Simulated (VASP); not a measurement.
A run of VASP 6.6.1:

File INCAR:

```
ALGO = Normal
EDIFF = 1E-7
ENCUT = 520
GGA = PE
ISIF = 2
ISMEAR = -1
LASPH = True
LCHARG = False
LREAL = False
LWAVE = False
NBANDS = 20
NELM = 60
PREC = Accurate
SIGMA = 0.08
```

File KPOINTS:

```
k-points
0
Gamma
  8 8 1
```

Contents of POSCAR:

```
K
1.0
    5.2834179736      0.0000000000      0.0000000000
    0.0000000000      5.2834179736      0.0000000000
    0.0000000000      0.0000000000     25.2834000000
K
3
Direct
    0.0000000000      0.0000000000      0.3955160704
    0.5000000000      0.5000000000      0.5000000000
    0.0000000000      0.0000000000      0.6044839296
```

Potentials or basis: VASP PAW PBE potentials, release 64 (K_sv).

Launch:

```console
$ cat potpaw_PBE.64/K_sv/POTCAR > POTCAR
$ mpirun -np 1 vasp_std > vasp.out
```

Hardware: 1 thread of AMD EPYC 9R45 96-Core Processor (Zen 5) (shared host).

How long does it take, and how much memory?

Run time: 2.9 min on 1 thread of AMD EPYC 9R45 96-Core Processor (Zen 5), with other jobs on the host, peak memory 0.64 GiB. Counts: scf iterations 24, k points 15.
